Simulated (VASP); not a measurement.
A run of VASP 6.6.1:

File INCAR:

```
SYSTEM = Ca
PREC = Accurate ; ENCUT = 520
EDIFF = 1E-6 ; ISMEAR = 0
SIGMA = 0.1 ; LREAL = .FALSE.
LASPH = .TRUE. ; NELM = 80
ALGO = Fast ; ISIF = 2
LWAVE = .FALSE. ; LCHARG = .FALSE.
GGA = PS ; NBANDS = 17
```

File KPOINTS:

```
regular mesh
0
G
  18 18 18
  0 0 0
```

The input POSCAR:

```
Ca
1.0
   -3.3619588360      3.3619588360      1.8169255808
    3.3619588360     -3.3619588360      1.8169255808
    3.3619588360      3.3619588360     -1.8169255808
Ca
2
Direct
    0.0000000000      0.0000000000      0.0000000000
    0.7500000000      0.2500000000      0.5000000000
```

Potentials or basis: VASP PAW PBE potentials, release 64 (Ca_sv).

Command:

```console
$ cat potpaw_PBE.64/Ca_sv/POTCAR > POTCAR
$ mpirun -np 1 vasp_std > vasp.out
```

Hardware: 1 thread of Intel(R) Xeon(R) 6975P-C (Granite Rapids), with other jobs on the host.

**Question.** How long does it take, and how much memory?

**Answer.** Wall time 7 min on 1 thread of Intel(R) Xeon(R) 6975P-C (Granite Rapids), on a shared host, peak memory 0.66 GiB. Counts: scf iterations 14, k points 480.
